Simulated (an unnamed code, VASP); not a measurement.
# Two plane-wave programs on CdPtC6N6

POSCAR

```
CdPtC6N6
1.0
    0.0000000000      5.4737000000      5.4737000000
    5.4737000000      0.0000000000      5.4737000000
    5.4737000000      5.4737000000      0.0000000000
Cd Pt C N
1 1 6 6
Direct
    0.5000000000      0.5000000000      0.5000000000
    0.0000000000      0.0000000000      0.0000000000
    0.1832732474      0.1832732474      0.8167267526
    0.8167267526      0.8167267526      0.1832732474
    0.8167267526      0.1832732474      0.1832732474
    0.1832732474      0.8167267526      0.8167267526
    0.1832732474      0.8167267526      0.1832732474
    0.8167267526      0.1832732474      0.8167267526
    0.2889924317      0.2889924317      0.7110075683
    0.7110075683      0.7110075683      0.2889924317
    0.7110075683      0.2889924317      0.2889924317
    0.2889924317      0.7110075683      0.7110075683
    0.2889924317      0.7110075683      0.2889924317
    0.7110075683      0.2889924317      0.7110075683
```

INCAR.step1

```
PREC     = Accurate       # precision mode
ENCUT    = 520            # plane-wave cutoff, eV
ISMEAR   = -1             # smearing method
SIGMA    = 0.05           # smearing width, eV
LREAL    = False          # projectors in reciprocal space
LASPH    = True           # aspherical terms in the spheres
NELM     = 80             # most SCF steps
NBANDS   = 51             # bands
GGA      = PE             # functional
ALGO     = Normal         # electronic algorithm
EDIFF    = 1E-4           # SCF threshold, eV
LWAVE    = True           # write WAVECAR
LCHARG   = False          # write CHGCAR
```

The input INCAR.step2:

```
PREC     = Accurate       # precision mode
ENCUT    = 520            # plane-wave cutoff, eV
EDIFF    = 1E-8           # SCF threshold, eV
ISMEAR   = -1             # smearing method
SIGMA    = 0.05           # smearing width, eV
LREAL    = False          # projectors in reciprocal space
LASPH    = True           # aspherical terms in the spheres
NELM     = 80             # most SCF steps
ALGO     = Normal         # electronic algorithm
ISIF     = 2              # what is computed and relaxed
LWAVE    = False          # write WAVECAR
LCHARG   = False          # write CHGCAR
METAGGA  = R2SCAN         # meta-GGA
LMIXTAU  = True         
LEFG     = True         
NBANDS   = 51             # bands
ISTART   = 1
```

File KPOINTS:

```
regular mesh
0
Gamma
  5 5 5
```

Input for the unnamed code:

```yaml
crystal:
  lattice:
    - [0.0, 5.4737, 5.4737]
    - [5.4737, 0.0, 5.4737]
    - [5.4737, 5.4737, 0.0]
  atoms:
    - { symbol: Cd, position: [0.5, 0.5, 0.5] }
    - { symbol: Pt, position: [0.0, 0.0, 0.0] }
    - { symbol: C, position: [0.1832732474, 0.1832732474, 0.8167267526] }
    - { symbol: C, position: [0.8167267526, 0.8167267526, 0.1832732474] }
    - { symbol: C, position: [0.8167267526, 0.1832732474, 0.1832732474] }
    - { symbol: C, position: [0.1832732474, 0.8167267526, 0.8167267526] }
    - { symbol: C, position: [0.1832732474, 0.8167267526, 0.1832732474] }
    - { symbol: C, position: [0.8167267526, 0.1832732474, 0.8167267526] }
    - { symbol: "N", position: [0.2889924317, 0.2889924317, 0.7110075683] }
    - { symbol: "N", position: [0.7110075683, 0.7110075683, 0.2889924317] }
    - { symbol: "N", position: [0.7110075683, 0.2889924317, 0.2889924317] }
    - { symbol: "N", position: [0.2889924317, 0.7110075683, 0.7110075683] }
    - { symbol: "N", position: [0.2889924317, 0.7110075683, 0.2889924317] }
    - { symbol: "N", position: [0.7110075683, 0.2889924317, 0.7110075683] }
kpoints:
  mp_grid: { grid: [5, 5, 5] }
scf:
  occupations: { method: fermi_dirac, width: 0.05 }
hamiltonian:
  xc: r2scan
  pseudopotentials: { kind: paw }
output:
  forces: true
  stress: true
  populations: true
  efg:
    quadrupole_moments_barn: { "N": 0.02044 }
    contact_densities: true
```

Alike in both runs: task electric field gradients; functional r2SCAN; k mesh 5 × 5 × 5; occupations fermi-dirac, width 0.05 eV; no spin polarisation.

|  | VASP | unnamed code |
| --- | --- | --- |
| version | VASP 6.6.1 | unnamed code |
| potentials or method | VASP PAW PBE potentials, release 64 (Cd, Pt, C, N) | plane-wave PAW, scalar-relativistic |
| plane-wave cutoff (eV) | 520 | 500 |
| valence electrons in the cell | 76 | 92 |

The unnamed code gave:

| Quantity | Value |
| --- | --- |
| gap on the k mesh at the Fermi level (eV) | 5.77 |
| pressure (GPa) | -0.4 |
| rms of the force components (eV/Å) | 0.442 |
| size of Vzz on the site where it differs most (V/Å²) | 41.7 |

Problem. Estimate VASP's values.

Solution. gap on the k mesh at the Fermi level (eV): 5.70; pressure (GPa): 0.3; rms of the force components (eV/Å): 0.116; size of Vzz on the site where it differs most (V/Å²): 55.5.

VASP's potentials were made for PBE, not for r2SCAN. Atom by atom the forces differ by 0.329 eV/Å (rms over components). One of these differences is far larger than is usual between the two programs; its cause wasn't traced. The functional is the same, so the differences come from potentials, cutoffs and numerics. VASP's potentials hold 76 valence electrons a cell and the unnamed code's 92, so a difference there can come from the potentials and not from the codes.

Neither program's run includes spin-orbit coupling. Noted on VASP's run: the standard files for N, O and F lose accuracy on very short bonds.

Cost of the runs:

- unnamed code: 45 s of wall time on 1 thread of an Arm Neoverse V1, started by `dft run input.yaml --threads 1 --pin off --max-ram 3072MiB --backend cpu --events-out ev --progress --plain --runs-dir out`.

Each run was timed once on a shared host, so it is rough. A run may also have computed things that aren't shown. The unnamed code was a development build. These times show the scale of the cost.
